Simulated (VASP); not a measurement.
# Al3Au (I4/mmm) in VASP: notebook

Al3Au is run at these levels: r2SCAN; tasks: single point.

All numbers are computed with VASP 6.6.1; they aren't measurements. Logs are shortened: lines on timing, memory, paths and dates and some standing lists are left out, and cuts for length are marked.

### 1 The cell of the first run

Symmetry: I4/mmm, No. 139, tetragonal system. Conventional cell: a = 4.051 Å, b = 4.051 Å, c = 8.113 Å, α = 90.00°, β = 90.00°, γ = 90.00°. Within 3.8 Å of Al (site symmetry -4m2) lie 8 Al at 2.86 to 2.87 Å and 4 Au at 2.87 Å. Within 3.8 Å of Al (site symmetry 4/mmm) lie 4 Au at 2.86 Å and 8 Al at 2.87 Å. Within 3.8 Å of Au (site symmetry 4/mmm) lie 12 Al at 2.86 to 2.87 Å.

### 2 Single point, r2SCAN

POSCAR

```
Al3Au
1.0
    4.9658791208     -0.0000001711     -0.0000002094
    1.6617515698      4.6795872855     -0.0000002094
   -3.3138152245     -2.3397934719      2.8642539359
Al Au
3 1
Direct
    0.7500000000      0.2500000000      0.5000000000
    0.2500000000      0.7500000000      0.5000000000
    0.5000000000      0.5000000000      0.0000000000
    0.0000000000      0.0000000000      0.0000000000
```

INCAR.step1

```
SYSTEM = Al3Au
PREC = Accurate
ENCUT = 550
ISMEAR = 1
SIGMA = 0.1
LREAL = .FALSE.
LASPH = .TRUE.
NELM = 120
NBANDS = 18
GGA = PE
ALGO = Normal
EDIFF = 1E-5
LWAVE = .TRUE.
LCHARG = .FALSE.
GGA_COMPAT = .FALSE.
```

INCAR.step2

```
SYSTEM = Al3Au
PREC = Accurate
ENCUT = 550
EDIFF = 1E-6
ISMEAR = 1
SIGMA = 0.1
LREAL = .FALSE.
LASPH = .TRUE.
NELM = 120
ALGO = Normal
ISIF = 2
LWAVE = .FALSE.
LCHARG = .TRUE.
METAGGA = R2SCAN
LMIXTAU = .TRUE.
LELF = .TRUE.
LVHAR = .TRUE.
NBANDS = 18
ISTART = 1
GGA_COMPAT = .FALSE.
```

KPOINTS

```
regular mesh
0
G
  4 4 4
  0 0 0
```

Potentials or basis: VASP PAW PBE potentials, release 64 (Al, Au).

Run with:

```sh
> cat potpaw_PBE.64/Al/POTCAR potpaw_PBE.64/Au/POTCAR > POTCAR
> cp INCAR.step1 INCAR
> mpirun -np 1 vasp_std > vasp.out
> cp INCAR.step2 INCAR
> mpirun -np 1 vasp_std > vasp.out
```

OUTCAR:

```text
SYSTEM = Al3Au
   PREC = Accurate
   ENCUT = 550
   EDIFF = 1E-6
   ISMEAR = 1
   LREAL = .FALSE.
   LASPH = .TRUE.
   NELM = 120
   ISIF = 2
   METAGGA = R2SCAN
   ISTART = 1

 ion  position               nearest neighbor table
   1  0.750  0.250  0.500-   2 2.86   2 2.86   2 2.86   2 2.86   3 2.87   4 2.87   4 2.87   3 2.87
                             4 2.87   3 2.87   3 2.87   4 2.87
   2  0.250  0.750  0.500-   1 2.86   1 2.86   1 2.86   1 2.86   4 2.87   3 2.87   4 2.87   3 2.87
                             3 2.87   4 2.87   4 2.87   3 2.87
   3  0.500  0.500  0.000-   4 2.86   4 2.86   4 2.86   4 2.86   2 2.87   1 2.87   2 2.87   1 2.87
                             1 2.87   2 2.87   2 2.87   1 2.87
   4  0.000  0.000  0.000-   3 2.86   3 2.86   3 2.86   3 2.86   1 2.87   2 2.87   2 2.87   1 2.87
                             2 2.87   1 2.87   1 2.87   2 2.87

  LATTYP: Found a body centered tetragonal cell.
 ALAT       =     4.0506664660
 C/A-ratio  =     2.0029298086

  Lattice vectors:

 A1 = (   4.9658791208,  -0.0000001711,  -0.0000002094)
 A2 = (   1.6617515698,   4.6795872855,  -0.0000002094)
 A3 = (  -3.3138152245,  -2.3397934719,   2.8642539359)

Analysis of symmetry for initial positions (statically):
=====================================================================
 Subroutine PRICEL returns:
 Original cell was already a primitive cell.

 Routine SETGRP: Setting up the symmetry group for a
 body centered tetragonal supercell.

 Subroutine GETGRP returns: Found 16 space group operations
 (whereof 16 operations were pure point group operations)
 out of a pool of 16 trial point group operations.

The static configuration has the point symmetry D_4h.

Analysis of symmetry for dynamics (positions and initial velocities):
=====================================================================
 Subroutine PRICEL returns:
 Original cell was already a primitive cell.

 Routine SETGRP: Setting up the symmetry group for a
 body centered tetragonal supercell.

 Subroutine GETGRP returns: Found 16 space group operations
 (whereof 16 operations were pure point group operations)
 out of a pool of 16 trial point group operations.

The dynamic configuration has the point symmetry D_4h.

 Subroutine INISYM returns: Found 16 space group operations
 (whereof 16 operations are pure point group operations),
 and found     1 'primitive' translations

----------------------------------------------------------------------------------------

                                     Primitive cell

  volume of cell :      66.5603

  direct lattice vectors                    reciprocal lattice vectors
     4.965879121 -0.000000171 -0.000000209     0.201374218 -0.071509273  0.174565534
     1.661751570  4.679587286 -0.000000209     0.000000015  0.213694061  0.174565534
    -3.313815224 -2.339793472  2.864253936     0.000000015  0.000000010  0.349131081

  length of vectors
     4.965879121  4.965879121  4.965879121     0.275931654  0.275931654  0.349131081

  position of ions in fractional coordinates (direct lattice)
     0.750000000  0.250000000  0.500000000
     0.250000000  0.750000000  0.500000000
     0.500000000  0.500000000  1.000000000
     0.000000000  0.000000000  0.000000000

  ion indices of the primitive-cell ions
   primitive index   ion index
                 1           1
                 2           2
                 3           3
                 4           4

----------------------------------------------------------------------------------------

 KPOINTS: regular mesh

Automatic generation of k-mesh.
 Grid dimensions read from file:
 generate k-points for:    4    4    4

 Generating k-lattice:

  Cartesian coordinates                     Fractional coordinates (reciprocal lattice)
     0.050343554 -0.017877318  0.043641384     0.250000000  0.000000000 -0.000000000
     0.000000004  0.053423515  0.043641384     0.000000000  0.250000000  0.000000000
     0.000000004  0.000000003  0.087282770    -0.000000000  0.000000000  0.250000000

  Length of vectors
     0.068982913  0.068982913  0.087282770

  Shift w.r.t. Gamma in fractional coordinates (k-lattice)
     0.000000000  0.000000000  0.000000000

 Subroutine IBZKPT returns following result:
 ===========================================

 Found     13 irreducible k-points:

 Following reciprocal coordinates:
            Coordinates               Weight
  0.000000  0.000000  0.000000      1.000000
  0.250000  0.000000 -0.000000      8.000000
  0.500000  0.000000 -0.000000      4.000000
  0.250000  0.250000 -0.000000      8.000000
  0.500000  0.250000 -0.000000     16.000000
 -0.250000  0.250000 -0.000000      4.000000
  0.500000  0.500000 -0.000000      2.000000
  0.250000  0.250000  0.250000      2.000000
 -0.250000  0.250000  0.250000      4.000000
  0.500000  0.500000  0.250000      4.000000
 -0.250000  0.500000  0.250000      8.000000
 -0.250000 -0.250000  0.250000      2.000000
  0.500000  0.500000  0.500000      1.000000
   k-points           NKPTS =     13   k-points in BZ     NKDIM =     13   number of bands    NBANDS=     18
   number of dos      NEDOS =    301   number of ions     NIONS =      4
   total plane-waves  NPLWV =  64000
   dimension x,y,z NGX =    40 NGY =   40 NGZ =   40
   dimension x,y,z NGXF=    80 NGYF=   80 NGZF=   80
   ions per type =               3   1
   NGX,Y,Z   is equivalent  to a cutoff of  13.39, 13.39, 13.39 a.u.
   NGXF,Y,Z  is equivalent  to a cutoff of  26.78, 26.78, 26.78 a.u.
 SYSTEM =  Al3Au
   PREC   = accura    normal or accurate (medium, high low for compatibility)
   ISTART =      1    job   : 0-new  1-cont  2-samecut
   ICHARG =      0    charge: 1-file 2-atom 10-const
   ISPIN  =      1    spin polarized calculation?
   LNONCOLLINEAR =      F non collinear calculations
   LSORBIT =      F    spin-orbit coupling
   LASPH  =      T    aspherical Exc in radial PAW
   ENCUT  =  550.0 eV  40.42 Ry    6.36 a.u.   9.50  9.50  9.50*2*pi/ulx,y,z
   NELM   =    120;   NELMIN=  2; NELMDL=  0     # of ELM steps
   EDIFF  = 0.1E-05   stopping-criterion for ELM
   LREAL  =      F    real-space projection
   EDIFFG = 0.1E-04   stopping-criterion for IOM
   NSW    =      0    number of steps for IOM
   IBRION =     -1    ionic relax: 0-MD 1-quasi-New 2-CG
   NFREE  =      0    steps in history (QN), initial steepest desc. (CG)
   ISIF   =      2    stress and relaxation
   ISYM   =      2    0-nonsym 1-usesym 2-fastsym
   POTIM  = 0.5000    time-step for ionic-motion
   TEBEG  =    0.0;   TEEND  =   0.0 temperature during run
   PSTRESS=    0.0 pullay stress
   NELECT =      20.0000    total number of electrons
   NUPDOWN=      -1.0000    fix difference up-down
   EMIN   =  10.00;   EMAX   =-10.00  energy-range for DOS
   EFERMI =   0.00;   METHOD = LEGACY
   ISMEAR =     1;   SIGMA  =   0.10  broadening in eV -4-tet -1-fermi 0-gaus
   EFERMI_NEDOS =   21; number of points for ismear=-14 and -15
   IALGO  =     38    algorithm
   IMIX   =      4    mixing-type and parameters
     AMIX     =   0.40;   BMIX     =  1.00
     AMIX_MAG =   1.60;   BMIX_MAG =  1.00
  volume/ion in A,a.u.               =      16.64       112.29
  Fermi-wavevector in a.u.,A,eV,Ry     =   1.096511  2.072106 16.358788  1.202337
  Thomas-Fermi vector in A             =   2.232855
   LORBIT       =      0    0 simple, 1 ext, 2 COOP (PROOUT), +10 PAW based schemes
   METAGGA = R2SCAN    functional components
   LHFCALC =     F    Hartree Fock is set to
   AEXX    =    0.0000 exact exchange contribution
   IVDW    =     0    specifies the selected vdW correction
   LEPSILON=     F    determine dielectric tensor
   LRPA    =     F    only Hartree local field effects (RPA)
 non-spin polarized calculation
 Methfessel and Paxton  Order N= 1 SIGMA  =   0.10
  energy-cutoff  :      550.00
  volume of cell :       66.56
 maximum number of plane-waves:      1975
 NGX is ok and might be reduce to    40

 number of electron      19.9999999 magnetization

 Free energy of the ion-electron system (eV)
  ---------------------------------------------------
  ext. energy  EPLUGINS =         0.00000000
  ---------------------------------------------------
  free energy    TOTEN  =       -70.98990441 eV

  energy without entropy =      -70.98501169  energy(sigma->0) =      -70.98827350

 E-fermi :   8.8493     XC(G=0): -11.6700

 val. band max:        8.8418330634   @ k =   0.2500   0.2500  -0.0000
 cond. band min:       8.8793325685   @ k =   0.2500   0.2500   0.2500
 fundamental gap:      0.0374995051
 Fermi energy:         8.8492653468

 k-point     1 :       0.0000    0.0000    0.0000
  band No.  band energies     occupation
      1      -3.1133      2.00000
      2       2.3639      2.00000
      3       2.4501      2.00000
      4       2.6158      2.00000
      5       2.6158      2.00000
      6       3.1535      2.00000
[... 10 lines left out ...]
     17      15.4642      0.00000
     18      15.4642      0.00000

 k-point     2 :       0.2500    0.0000   -0.0000
  band No.  band energies     occupation
      1      -2.3242      2.00000
      2       1.8896      2.00000
      3       2.3104      2.00000
      4       2.7438      2.00000
      5       2.7709      2.00000
      6       2.9370      2.00000
[... 10 lines left out ...]
     17      14.0150      0.00000
     18      16.3449      0.00000

 k-point     3 :       0.5000    0.0000   -0.0000
  band No.  band energies     occupation
      1      -0.3602      2.00000
      2       0.1095      2.00000
      3       1.9395      2.00000
      4       2.6159      2.00000
      5       2.9892      2.00000
      6       3.0248      2.00000
[... 10 lines left out ...]
     17      15.4020      0.00000
     18      15.7948      0.00000

 k-point     4 :       0.2500    0.2500   -0.0000
  band No.  band energies     occupation
      1      -1.2679      2.00000
      2       1.7238      2.00000
      3       2.0344      2.00000
      4       2.5310      2.00000
      5       2.7524      2.00000
      6       2.9978      2.00000
[... 10 lines left out ...]
     17      15.9943      0.00000
     18      17.5878      0.00000

 k-point     5 :       0.5000    0.2500   -0.0000
  band No.  band energies     occupation
      1      -0.0247      2.00000
      2       0.8174      2.00000
      3       1.9496      2.00000
      4       2.5547      2.00000
      5       2.8953      2.00000
      6       3.0874      2.00000
[... 10 lines left out ...]
     17      17.1242      0.00000
     18      17.7847      0.00000

 k-point     6 :      -0.2500    0.2500   -0.0000
  band No.  band energies     occupation
      1      -1.8623      2.00000
      2       1.9921      2.00000
      3       2.4268      2.00000
      4       2.4764      2.00000
      5       2.6839      2.00000
      6       2.8246      2.00000
[... 10 lines left out ...]
     17      16.6601      0.00000
     18      17.3119      0.00000

 k-point     7 :       0.5000    0.5000   -0.0000
  band No.  band energies     occupation
      1       0.6151      2.00000
      2       1.4382      2.00000
      3       2.0266      2.00000
      4       2.6851      2.00000
      5       2.7131      2.00000
      6       3.5861      2.00000
[... 10 lines left out ...]
     17      19.2902      0.00000
     18      20.4976      0.00000

 k-point     8 :       0.2500    0.2500    0.2500
  band No.  band energies     occupation
      1       0.8271      2.00000
      2       1.6307      2.00000
      3       1.6307      2.00000
      4       1.9510      2.00000
      5       3.5753      2.00000
      6       3.5753      2.00000
[... 10 lines left out ...]
     17      17.6590      0.00000
     18      19.0524      0.00000

 k-point     9 :      -0.2500    0.2500    0.2500
  band No.  band energies     occupation
      1      -0.6712      2.00000
      2       0.8518      2.00000
      3       1.5625      2.00000
      4       2.6629      2.00000
      5       2.9664      2.00000
      6       3.1502      2.00000
[... 10 lines left out ...]
     17      17.3140      0.00000
     18      18.0405      0.00000

 k-point    10 :       0.5000    0.5000    0.2500
  band No.  band energies     occupation
      1       0.2104      2.00000
      2       0.4925      2.00000
      3       1.9517      2.00000
      4       2.0626      2.00000
      5       2.9031      2.00000
      6       3.0047      2.00000
[... 10 lines left out ...]
     17      14.0869      0.00000
     18      18.3859      0.00000

 k-point    11 :      -0.2500    0.5000    0.2500
  band No.  band energies     occupation
      1      -1.1191      2.00000
      2       0.9053      2.00000
      3       1.7648      2.00000
      4       2.8525      2.00000
      5       3.0248      2.00000
      6       3.0696      2.00000
[... 10 lines left out ...]
     17      15.2658      0.00000
     18      15.9131      0.00000

 k-point    12 :      -0.2500   -0.2500    0.2500
  band No.  band energies     occupation
      1      -2.4797      2.00000
      2       1.5989      2.00000
      3       2.2421      2.00000
      4       2.8227      2.00000
      5       2.8227      2.00000
      6       3.1822      2.00000
[... 10 lines left out ...]
     17      16.2804      0.00000
     18      16.4402      0.00000

 k-point    13 :       0.5000    0.5000    0.5000
  band No.  band energies     occupation
      1      -0.7665      2.00000
      2      -0.5820      2.00000
      3       2.1273      2.00000
      4       3.0966      2.00000
      5       3.0966      2.00000
      6       3.1287      2.00000
[... 10 lines left out ...]
     17      15.7479      0.00000
     18      16.1805      0.00000

------------------------ aborting loop because EDIFF is reached ----------------------------------------

  FORCE on cell =-STRESS in cart. coord.  units (eV):
  Direction    XX          YY          ZZ          XY          YZ          ZX
  --------------------------------------------------------------------------------------
  -------------------------------------------------------------------------------------
  Total       -1.2256018     -1.4985090     -1.7698251      0.3842610     -0.0000000     -0.0000000
  in kB      -29.5015468    -36.0707139    -42.6015825      9.2495737     -0.0000006     -0.0000008
  external PRESSURE =     -36.0579477 kB  Pullay stress =       0.0000000 kB

 VOLUME and BASIS-vectors are now :
 -----------------------------------------------------------------------------
  energy-cutoff  :      550.00
  volume of cell :       66.56
      direct lattice vectors                 reciprocal lattice vectors
     4.965879121 -0.000000171 -0.000000209     0.201374218 -0.071509273  0.174565534
     1.661751570  4.679587286 -0.000000209     0.000000015  0.213694061  0.174565534
    -3.313815224 -2.339793472  2.864253936     0.000000015  0.000000010  0.349131081

 POSITION                                       TOTAL-FORCE (eV/Angst)
 -----------------------------------------------------------------------------------
      2.48294     -0.00000      1.43213        -0.000000     -0.000000      0.000000
      0.83088      2.33979      1.43213         0.000000      0.000000     -0.000000
      3.31382      2.33979     -0.00000         0.000000      0.000000     -0.000000
      0.00000      0.00000      0.00000         0.000000      0.000000     -0.000000
 -----------------------------------------------------------------------------------
    total drift:                               -0.000000      0.000000     -0.000000

  FREE ENERGIE OF THE ION-ELECTRON SYSTEM (eV)
  ---------------------------------------------------
  free  energy   TOTEN  =       -70.9899044106 eV

  energy  without entropy=      -70.9850116881  energy(sigma->0) =      -70.98827350
```

It took 2.4 min on 1 thread of Intel Xeon 8481C, shared host; peak memory 0.26 GiB.

What came out:

| Item | Value |
| --- | --- |
| Free energy | -70.9899 eV |
| Pressure | -3.6 GPa |
| Band gap on the k mesh | zero (bands 10 and 11 overlap by 2.84 eV) |

Stress tensor (GPa, compression positive):
```
-2.95  0.92  0.00
 0.92 -3.61  0.00
 0.00  0.00 -4.26
```

Levels at points of the mesh, in eV from the Fermi level:
```tsv
k point	band 6	band 7	band 8	band 9	band 10	band 11	band 12	band 13	band 14	band 15
(0.00, 0.00, 0.00)	-5.70	-2.92	-0.09	-0.09	0.38	0.73	0.73	0.76	1.01	2.56
(0.50, 0.00, 0.00)	-5.82	-5.20	-3.76	-1.99	0.27	1.39	1.51	3.16	4.85	4.94
(0.50, 0.50, 0.00)	-5.26	-4.91	-4.89	-4.32	-2.31	-1.66	2.10	3.20	3.51	4.60
(0.50, 0.50, 0.50)	-5.72	-5.64	-2.83	-2.83	-0.43	1.16	5.41	6.00	6.00	6.58
```

Caveat: the k points lie up to 0.43 Å⁻¹ apart, too coarse for converged energies and pressures of a metal; the PAW data sets were made with another functional, which shifts forces and pressure a little; spin-orbit coupling is left out, which moves the levels of the heavy elements.

### 3 Single point, r2SCAN

POSCAR is that of step 2.

INCAR.step1

```
PREC = Accurate
ENCUT = 550
ISMEAR = 1
SIGMA = 0.1
LREAL = F
LASPH = T
NELM = 120
NBANDS = 18
GGA = PE
ALGO = Normal
EDIFF = 1E-5
LWAVE = T
LCHARG = F
GGA_COMPAT = F
```

INCAR.step2

```
PREC = Accurate
ENCUT = 550
EDIFF = 1E-6
ISMEAR = 1
SIGMA = 0.1
LREAL = F
LASPH = T
NELM = 120
ALGO = Normal
ISIF = 2
LWAVE = F
LCHARG = F
METAGGA = R2SCAN
LMIXTAU = T
NBANDS = 18
ISTART = 1
GGA_COMPAT = F
```

KPOINTS

```
regular mesh
0
Gamma
  6 6 6
```

Potentials or basis: VASP PAW PBE potentials, release 64 (Al, Au).

Run with:

```sh
> cat potpaw_PBE.64/Al/POTCAR potpaw_PBE.64/Au/POTCAR > POTCAR
> cp INCAR.step1 INCAR
> mpirun -np 1 vasp_std > vasp.out
> cp INCAR.step2 INCAR
> mpirun -np 1 vasp_std > vasp.out
```

Run time: 4.5 min. Hardware: 1 thread of Intel Xeon 8481C, shared host; peak memory 0.27 GiB.

Results (log left out):

```
Free energy            : -71.1820 eV
Pressure               : -3.3 GPa
Band gap on the k mesh : zero (bands 10 and 11 overlap by 3.89 eV)
```

Stress tensor (GPa, compression positive):
```
-2.74  0.86  0.00
 0.86 -3.35  0.00
 0.00  0.00 -3.96
```

Levels at points of the mesh, in eV from the Fermi level:
| k point | band 6 | band 7 | band 8 | band 9 | band 10 | band 11 | band 12 | band 13 | band 14 | band 15 |
| --- | --- | --- | --- | --- | --- | --- | --- | --- | --- | --- |
| (0.00, 0.00, 0.00) | -5.70 | -2.93 | -0.11 | -0.11 | 0.38 | 0.75 | 0.75 | 0.76 | 1.03 | 2.54 |
| (0.50, 0.00, 0.00) | -5.82 | -5.20 | -3.77 | -1.99 | 0.28 | 1.39 | 1.51 | 3.17 | 4.84 | 4.93 |
| (0.50, 0.50, 0.00) | -5.26 | -4.91 | -4.88 | -4.34 | -2.32 | -1.64 | 2.09 | 3.20 | 3.51 | 4.59 |
| (0.50, 0.50, 0.50) | -5.71 | -5.64 | -2.83 | -2.83 | -0.44 | 1.17 | 5.42 | 5.98 | 5.98 | 6.58 |

Caveat: the cell stands under tension; the PAW data sets were made with another functional, which shifts forces and pressure a little; spin-orbit coupling is left out, which moves the levels of the heavy elements.

The gap in the log of VASP goes by the Fermi energy; the results here count the filled bands.